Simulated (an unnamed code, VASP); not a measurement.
Ta5N: VASP beside the unnamed code

```xyz
12
Lattice="3.2046 0.0000 0.0000 0.0000 3.2046 0.0000 0.0000 0.0000 18.4211" Properties=species:S:1:pos:R:3 pbc="T T T"
Ta    0.0000    1.6023   13.5715
Ta    1.6023    0.0000   11.8408
Ta    0.0000    1.6023   10.0758
Ta    0.0000    1.6023   17.1726
Ta    0.0000    1.6023    3.1617
Ta    1.6023    0.0000    1.2484
Ta    1.6023    0.0000   15.2594
Ta    1.6023    0.0000    4.8495
Ta    0.0000    1.6023    6.5803
Ta    1.6023    0.0000    8.3453
N     0.0000    1.6023    0.9542
N     1.6023    0.0000   17.4668
```

Alike in both runs: functional PBE; k mesh 5 × 5 × 1; occupations gaussian, width 0.2 eV; no spin polarisation.

The unnamed code relaxed the structure, and its values are those at the end. VASP's run is a single point on that final structure, the one shown.

|  | VASP | unnamed code |
| --- | --- | --- |
| version | VASP 6.6.1 | unnamed code |
| potentials or method | VASP PAW PBE potentials, release 64 (Ta_pv, N) | scalar-relativistic, plane waves, PAW |
| plane-wave cutoff (eV) | 520 | 420 |
| valence electrons in the cell | 120 | 140 |

|  | VASP | unnamed code | unnamed code less VASP |
| --- | --- | --- | --- |
| gap on the k mesh at the Fermi level (eV) | none | none | - |
| pressure (GPa) | 0.4 | 0.1 | -0.21 |
| rms of the force components (eV/Å) | 0.014 | 0.007 | -0.0069 |

A gap of «none» marks a metal or a gap that the smearing closes. The functional is the same, so the differences come from potentials, cutoffs and numerics. VASP's potentials hold 120 valence electrons a cell and the unnamed code's 140, so a difference there can come from the potentials and not from the codes.

The k mesh is coarse, so the values compare programs but aren't converged. Neither program's run includes spin-orbit coupling.

Cost of the runs:

- unnamed code: 38 s of wall time on 1 thread of an Intel Xeon Platinum 8488C (Sapphire Rapids), started by `dft run input.yaml --threads 1 --pin off --max-ram 2560MiB --backend cpu --events-out ev --progress --plain --runs-dir out`.

Each time is that of a single run on a host shared with other jobs, which can slow it. The unnamed code's time covers its whole relaxation, of 8 steps. The unnamed code was a development build. These times show the scale of the cost.
